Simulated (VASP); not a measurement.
**TiB: single point with LDA**

Crystal: TiB.

```
CELL_PARAMETERS angstrom
0.00000 2.07999 2.10100
2.07999 0.00000 2.10100
2.07999 2.07999 0.00000
ATOMIC_POSITIONS crystal
Ti 0.75000 0.75000 0.75000
B 0.00000 0.00000 0.00000
```

This cell differs from its parent crystal: equal xx and yy strain of -1 %.

```json
{"Program": "VASP 6.6.1", "Task": "single point", "Functional": "LDA", "Potentials or basis": "VASP PAW LDA potentials, release 64 (Ti_sv, B)", "Cutoff": "500 eV", "k mesh": "13 × 13 × 13", "Occupations": "fermi-dirac, width 0.05 eV", "Spin": "no spin polarisation"}
```

```json
{"Pressure": "114.0 GPa", "Band gap on the k mesh": "zero (an odd number of electrons rules out a gap without spin polarisation)"}
```

Stress tensor (GPa, compression positive):
```
113.25   0.00   0.00
  0.00 113.25   0.00
  0.00   0.00 115.55
```

Levels at points of the mesh, in eV from the Fermi level:
| k point | band 5 | band 6 | band 7 | band 8 | band 9 | band 10 | band 11 | band 12 |
| --- | --- | --- | --- | --- | --- | --- | --- | --- |
| (0.00, 0.00, 0.00) | -8.86 | -1.99 | -1.95 | -1.95 | 3.23 | 3.35 | 12.61 | 12.84 |

Wall time 32 s on 1 thread of Intel(R) Xeon(R) Processor (Emerald Rapids), with other jobs on the host, peak memory 0.17 GiB.

Caveat: the cell differs from its parent crystal (equal xx and yy strain of -1 %); the cell stands under pressure; an odd number of electrons without spin polarisation forces a metal; a magnetic or distorted state may lie lower.
